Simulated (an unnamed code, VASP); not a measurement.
**One calculation of MgO, two programs**

```xyz
12
Lattice="2.1076 -2.1076 0.0000 2.1076 0.0000 -2.1076 8.6325 8.6325 8.6325" Properties=species:S:1:pos:R:3 pbc="T T T"
Mg    5.2690    1.0538    3.1614
Mg    3.1614    1.0538    1.0538
Mg    7.3766    3.1614    3.1614
Mg   11.5918    5.2690    5.2690
Mg    7.3766    5.2690    5.2690
Mg    3.1614   -1.0538   -1.0538
O     5.2690    1.0538    1.0538
O     1.0538    1.0538    1.0538
O     5.2690    3.1614    3.1614
O     9.4842    5.2690    5.2690
O     9.4842    3.1614    3.1614
O     9.4842    7.3766    7.3766
```

Alike in both runs: task single point; functional PBEsol; k mesh 9 × 9 × 2; occupations gaussian, width 0.05 eV; no spin polarisation.

```csv
,VASP,unnamed code
version,VASP 6.6.1,unnamed code
potentials or method,"VASP PAW PBE potentials, release 64 (Mg, O)","scalar-relativistic, plane waves, PAW"
plane-wave cutoff (eV),520,520
valence electrons in the cell,48,96
```

The unnamed code gave:

```
gap on the k mesh at the Fermi level (eV)                     : 2.91
least direct gap on the mesh (eV)                             : 2.91
pressure (GPa)                                                : -2.5
traceless stress, the component that is largest in VASP (GPa) : -2.51
rms of the force components (eV/Å)                            : 0.577
```

Question: Which values does VASP return?

Answer: gap on the k mesh at the Fermi level (eV): 2.88; least direct gap on the mesh (eV): 2.88; pressure (GPa): -3.1; traceless stress, the component that is largest in VASP (GPa): -2.52; rms of the force components (eV/Å): 0.580.

VASP's potentials were made for PBE, not for PBEsol, and the unnamed code warns of the same on its side. Atom by atom the forces differ by 0.004 eV/Å (rms over components). VASP's potentials hold 48 valence electrons a cell and the unnamed code's 96, so a difference there can come from the potentials and not from the codes.

Cost of the runs:

|  | VASP | unnamed code |
| --- | --- | --- |
| wall time | not given | 16 s |
| run on | 1 core | 2 threads |
| processor | Intel Xeon 6975P-C (Granite Rapids) | Arm Neoverse N1 |
| launch command | `mpirun -np 1 vasp_std > vasp.out` | `dft run input.yaml --threads 2 --pin off --max-ram 4096MiB --backend cpu --events-out ev --progress --plain --runs-dir out` |

Each run was timed once on a host shared with other jobs, which can slow it. A run may also have computed things that aren't shown. The unnamed code was a development build.
